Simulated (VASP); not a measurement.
# Sb2Te4O (P4mm) in VASP: single point with PBE

Aim: the single point of Sb2Te4O with PBE.

Everything below comes from runs of VASP 6.6.1. Logs are shortened: lines on timing, memory, paths and dates and some standing lists are left out, and cuts for length are marked.

## (1) The cell of the first run

Symmetry: P4mm, No. 99, tetragonal system. Conventional cell: a = 7.482 Å, b = 7.482 Å, c = 4.925 Å, α = 90.00°, β = 90.00°, γ = 90.00°. Within 3.9 Å of Sb (site symmetry 4mm) lie 8 Te at 2.98 to 3.81 Å. Within 2.4 Å of Sb (site symmetry 4mm) lie 1 O at 1.84 Å. Within 4.1 Å of Te (site symmetry m) lie 3 Te at 2.87 to 3.26 Å and 4 Sb at 2.98 to 4.02 Å. O (site symmetry 4mm) has 1 Sb at 1.84 Å within 2.4 Å.

The cell was generated, and may not be a known phase.

## (2) Single point, PBE

File INCAR:

```
ALGO = Normal
EDIFF = 1E-6
ENCUT = 600
GGA = PE
GGA_COMPAT = False
ISIF = 2
ISMEAR = 0
LASPH = True
LCHARG = True
LELF = True
LREAL = False
LVHAR = True
LWAVE = False
NBANDS = 29
NELM = 120
PREC = Accurate
SIGMA = 0.15
```

File KPOINTS:

```
k-points
0
Gamma
  2 2 2
```

File POSCAR:

```
Sb2Te4O
1.0
    7.4817057205      0.0000000000      0.0000000000
    0.0000000000      7.4817057205      0.0000000000
    0.0000000000      0.0000000000      4.9246052129
Sb Te O
2 4 1
Direct
    0.5000000000      0.5000000000      0.5397312538
    0.0000000000      0.0000000000      0.2305504239
    0.8083685694      0.5000000000      0.1552469434
    0.1916314306      0.5000000000      0.1552469434
    0.5000000000      0.8083685694      0.1552469434
    0.5000000000      0.1916314306      0.1552469434
    0.0000000000      0.0000000000      0.6045306789
```

Potentials or basis: VASP PAW PBE potentials, release 64 (Sb, Te, O).

On the command line:

```
$ cat potpaw_PBE.64/Sb/POTCAR potpaw_PBE.64/Te/POTCAR potpaw_PBE.64/O/POTCAR > POTCAR
$ mpirun -np 1 vasp_std > vasp.out
```

OUTCAR:

```text
EDIFF = 1E-6
   ENCUT = 600
   GGA = PE
   ISIF = 2
   ISMEAR = 0
   LASPH = True
   LREAL = False
   NELM = 120
   PREC = Accurate

 ion  position               nearest neighbor table
   1  0.500  0.500  0.540-   3 2.98   4 2.98   5 2.98   6 2.98
   2  0.000  0.000  0.231-   7 1.84
   3  0.808  0.500  0.155-   4 2.87   1 2.98   5 3.26   6 3.26
   4  0.192  0.500  0.155-   3 2.87   1 2.98   5 3.26   6 3.26
   5  0.500  0.808  0.155-   6 2.87   1 2.98   4 3.26   3 3.26
   6  0.500  0.192  0.155-   5 2.87   1 2.98   4 3.26   3 3.26
   7  0.000  0.000  0.605-   2 1.84

  LATTYP: Found a simple tetragonal cell.
 ALAT       =     7.4817057205
 C/A-ratio  =     0.6582195821

  Lattice vectors:

 A1 = (   7.4817057205,   0.0000000000,   0.0000000000)
 A2 = (   0.0000000000,   7.4817057205,   0.0000000000)
 A3 = (   0.0000000000,   0.0000000000,   4.9246052129)

Analysis of symmetry for initial positions (statically):
=====================================================================
 Subroutine PRICEL returns:
 Original cell was already a primitive cell.

 Routine SETGRP: Setting up the symmetry group for a
 simple tetragonal supercell.

 Subroutine GETGRP returns: Found  8 space group operations
 (whereof  8 operations were pure point group operations)
 out of a pool of 16 trial point group operations.

The static configuration has the point symmetry C_4v.

Analysis of symmetry for dynamics (positions and initial velocities):
=====================================================================
 Subroutine PRICEL returns:
 Original cell was already a primitive cell.

 Routine SETGRP: Setting up the symmetry group for a
 simple tetragonal supercell.

 Subroutine GETGRP returns: Found  8 space group operations
 (whereof  8 operations were pure point group operations)
 out of a pool of 16 trial point group operations.

The dynamic configuration has the point symmetry C_4v.

 Subroutine INISYM returns: Found  8 space group operations
 (whereof  8 operations are pure point group operations),
 and found     1 'primitive' translations

----------------------------------------------------------------------------------------

                                     Primitive cell

  volume of cell :     275.6593

  direct lattice vectors                    reciprocal lattice vectors
     7.481705720  0.000000000  0.000000000     0.133659360  0.000000000  0.000000000
     0.000000000  7.481705720  0.000000000     0.000000000  0.133659360  0.000000000
     0.000000000  0.000000000  4.924605213     0.000000000  0.000000000  0.203061963

  length of vectors
     7.481705720  7.481705720  4.924605213     0.133659360  0.133659360  0.203061963

  position of ions in fractional coordinates (direct lattice)
     0.500000000  0.500000000  0.539731254
     0.000000000  0.000000000  0.230550424
     0.808368569  0.500000000  0.155246943
     0.191631431  0.500000000  0.155246943
     0.500000000  0.808368569  0.155246943
     0.500000000  0.191631431  0.155246943
     0.000000000  0.000000000  0.604530679

  ion indices of the primitive-cell ions
   primitive index   ion index
                 1           1
                 2           2
                 3           3
                 4           4
                 5           5
                 6           6
                 7           7

----------------------------------------------------------------------------------------

 KPOINTS: k-points

Automatic generation of k-mesh.
 Grid dimensions read from file:
 generate k-points for:    2    2    2

 Generating k-lattice:

  Cartesian coordinates                     Fractional coordinates (reciprocal lattice)
     0.066829680  0.000000000  0.000000000     0.500000000  0.000000000  0.000000000
     0.000000000  0.066829680  0.000000000     0.000000000  0.500000000  0.000000000
     0.000000000  0.000000000  0.101530981     0.000000000  0.000000000  0.500000000

  Length of vectors
     0.066829680  0.066829680  0.101530981

  Shift w.r.t. Gamma in fractional coordinates (k-lattice)
     0.000000000  0.000000000  0.000000000

 Subroutine IBZKPT returns following result:
 ===========================================

 Found      6 irreducible k-points:

 Following reciprocal coordinates:
            Coordinates               Weight
  0.000000  0.000000  0.000000      1.000000
  0.500000  0.000000  0.000000      2.000000
  0.500000  0.500000  0.000000      1.000000
  0.000000  0.000000  0.500000      1.000000
  0.500000  0.000000  0.500000      2.000000
  0.500000  0.500000  0.500000      1.000000
   k-points           NKPTS =      6   k-points in BZ     NKDIM =      6   number of bands    NBANDS=     29
   number of dos      NEDOS =    301   number of ions     NIONS =      7
   total plane-waves  NPLWV = 144000
   dimension x,y,z NGX =    60 NGY =   60 NGZ =   40
   dimension x,y,z NGXF=   120 NGYF=  120 NGZF=   80
   ions per type =               2   4   1
   NGX,Y,Z   is equivalent  to a cutoff of  13.33, 13.33, 13.50 a.u.
   NGXF,Y,Z  is equivalent  to a cutoff of  26.66, 26.66, 27.01 a.u.
 SYSTEM =  unknown system
   PREC   = accura    normal or accurate (medium, high low for compatibility)
   ISTART =      0    job   : 0-new  1-cont  2-samecut
   ICHARG =      2    charge: 1-file 2-atom 10-const
   ISPIN  =      1    spin polarized calculation?
   LNONCOLLINEAR =      F non collinear calculations
   LSORBIT =      F    spin-orbit coupling
   LASPH  =      T    aspherical Exc in radial PAW
   ENCUT  =  600.0 eV  44.10 Ry    6.64 a.u.  14.94 14.94  9.84*2*pi/ulx,y,z
   NELM   =    120;   NELMIN=  2; NELMDL= -5     # of ELM steps
   EDIFF  = 0.1E-05   stopping-criterion for ELM
   LREAL  =      F    real-space projection
[... 7 lines left out ...]
   TEBEG  =    0.0;   TEEND  =   0.0 temperature during run
   PSTRESS=    0.0 pullay stress
   NELECT =      40.0000    total number of electrons
   NUPDOWN=      -1.0000    fix difference up-down
   EMIN   =  10.00;   EMAX   =-10.00  energy-range for DOS
   EFERMI =   0.00;   METHOD = LEGACY
   ISMEAR =     0;   SIGMA  =   0.15  broadening in eV -4-tet -1-fermi 0-gaus
   EFERMI_NEDOS =   21; number of points for ismear=-14 and -15
   IALGO  =     38    algorithm
   IMIX   =      4    mixing-type and parameters
     AMIX     =   0.40;   BMIX     =  1.00
     AMIX_MAG =   1.60;   BMIX_MAG =  1.00
  volume/ion in A,a.u.               =      39.38       265.75
  Fermi-wavevector in a.u.,A,eV,Ry     =   0.860275  1.625684 10.069304  0.740073
  Thomas-Fermi vector in A             =   1.977755
   LORBIT       =      0    0 simple, 1 ext, 2 COOP (PROOUT), +10 PAW based schemes
   GGA     = PE    functional components
   LHFCALC =     F    Hartree Fock is set to
   AEXX    =    0.0000 exact exchange contribution
   IVDW    =     0    specifies the selected vdW correction
   LEPSILON=     F    determine dielectric tensor
   LRPA    =     F    only Hartree local field effects (RPA)
 non-spin polarized calculation
 Gauss-broadening in eV      SIGMA  =   0.15
  energy-cutoff  :      600.00
  volume of cell :      275.66
 maximum number of plane-waves:      9248
 NGX is ok and might be reduce to    60

 number of electron      40.0000001 magnetization

 Free energy of the ion-electron system (eV)
  ---------------------------------------------------
  ext. energy  EPLUGINS =         0.00000000
  ---------------------------------------------------
  free energy    TOTEN  =       -24.37140408 eV

  energy without entropy =      -24.26982216  energy(sigma->0) =      -24.32061312

 E-fermi :   3.3201     XC(G=0):  -7.7308

 val. band max:        3.1589184027   @ k =   0.0000   0.0000   0.0000
 cond. band min:       3.3396048551   @ k =   0.5000   0.0000   0.5000
 fundamental gap:      0.1806864524
 Fermi energy:         3.3201249307

 k-point     1 :       0.0000    0.0000    0.0000
  band No.  band energies     occupation
      1     -14.7822      2.00000
      2      -9.7212      2.00000
      3      -7.9371      2.00000
      4      -7.1603      2.00000
      5      -7.1603      2.00000
      6      -6.0120      2.00000
[... 21 lines left out ...]
     28       6.8452      0.00000
     29       8.1540      0.00000

 k-point     2 :       0.5000    0.0000    0.0000
  band No.  band energies     occupation
      1     -14.7821      2.00000
      2      -9.4822      2.00000
      3      -8.5980      2.00000
      4      -7.1543      2.00000
      5      -7.1537      2.00000
      6      -5.0910      2.00000
[... 21 lines left out ...]
     28       7.8752      0.00000
     29       7.8994      0.00000

 k-point     3 :       0.5000    0.5000    0.0000
  band No.  band energies     occupation
      1     -14.7820      2.00000
      2      -9.0901      2.00000
      3      -8.5909      2.00000
      4      -8.5909      2.00000
      5      -5.8671      2.00000
      6      -4.8525      2.00000
[... 21 lines left out ...]
     28       7.9135      0.00000
     29       8.3944      0.00000

 k-point     4 :       0.0000    0.0000    0.5000
  band No.  band energies     occupation
      1     -14.7644      2.00000
      2      -9.4928      2.00000
      3      -7.8802      2.00000
      4      -7.0410      2.00000
      5      -7.0410      2.00000
      6      -6.3201      2.00000
[... 21 lines left out ...]
     28       6.5462      0.00000
     29       7.8023      0.00000

 k-point     5 :       0.5000    0.0000    0.5000
  band No.  band energies     occupation
      1     -14.7644      2.00000
      2      -9.2287      2.00000
      3      -8.5174      2.00000
      4      -7.0560      2.00000
      5      -7.0346      2.00000
      6      -5.7609      2.00000
[... 21 lines left out ...]
     28       6.7210      0.00000
     29       7.2710      0.00000

 k-point     6 :       0.5000    0.5000    0.5000
  band No.  band energies     occupation
      1     -14.7643      2.00000
      2      -8.7558      2.00000
      3      -8.5055      2.00000
      4      -8.5055      2.00000
      5      -5.8060      2.00000
      6      -5.7404      2.00000
[... 21 lines left out ...]
     28       6.9128      0.00000
     29       8.2893      0.00000

------------------------ aborting loop because EDIFF is reached ----------------------------------------

  FORCE on cell =-STRESS in cart. coord.  units (eV):
  Direction    XX          YY          ZZ          XY          YZ          ZX
  --------------------------------------------------------------------------------------
  -------------------------------------------------------------------------------------
  Total        1.0800257      1.0800257      0.6369443      0.0000000      0.0000000      0.0000000
  in kB        6.2772876      6.2772876      3.7020255      0.0000000      0.0000000      0.0000000
  external PRESSURE =       5.4188669 kB  Pullay stress =       0.0000000 kB

 VOLUME and BASIS-vectors are now :
 -----------------------------------------------------------------------------
  energy-cutoff  :      600.00
  volume of cell :      275.66
      direct lattice vectors                 reciprocal lattice vectors
     7.481705720  0.000000000  0.000000000     0.133659360  0.000000000  0.000000000
     0.000000000  7.481705720  0.000000000     0.000000000  0.133659360  0.000000000
     0.000000000  0.000000000  4.924605213     0.000000000  0.000000000  0.203061963

 POSITION                                       TOTAL-FORCE (eV/Angst)
 -----------------------------------------------------------------------------------
      3.74085      3.74085      2.65796         0.000000      0.000000      0.032356
      0.00000      0.00000      1.13537         0.000000      0.000000     -0.345987
      6.04798      3.74085      0.76453         0.009473      0.000000     -0.008389
      1.43373      3.74085      0.76453        -0.009473      0.000000     -0.008389
      3.74085      6.04798      0.76453         0.000000      0.009473     -0.008389
      3.74085      1.43373      0.76453        -0.000000     -0.009473     -0.008389
      0.00000      0.00000      2.97707         0.000000      0.000000      0.347189
 -----------------------------------------------------------------------------------
    total drift:                               -0.000000      0.000000      0.000330

  FREE ENERGIE OF THE ION-ELECTRON SYSTEM (eV)
  ---------------------------------------------------
  free  energy   TOTEN  =       -24.3714040778 eV

  energy  without entropy=      -24.2698221572  energy(sigma->0) =      -24.32061312
```

It took 96 s on 1 thread of Intel Xeon 8481C, shared host; peak memory 0.39 GiB.

Results:

- Free energy: -24.3714 eV
- Pressure: 0.5 GPa
- Largest force: 0.347 eV/Å
- Band gap on the k mesh: zero (bands 20 and 21 overlap by 0.78 eV)

Forces on the atoms (eV/Å):
```
Sb   0.000  0.000  0.032
Sb   0.000  0.000 -0.346
Te   0.009  0.000 -0.008
Te  -0.009  0.000 -0.008
Te   0.000  0.009 -0.008
Te   0.000 -0.009 -0.008
O    0.000  0.000  0.347
```

Caveat: the k points lie up to 0.64 Å⁻¹ apart, too coarse for converged energies and pressures of a metal; spin-orbit coupling is left out, which moves the levels of the heavy elements.

The gap in the log of VASP goes by the Fermi energy; the results here count the filled bands.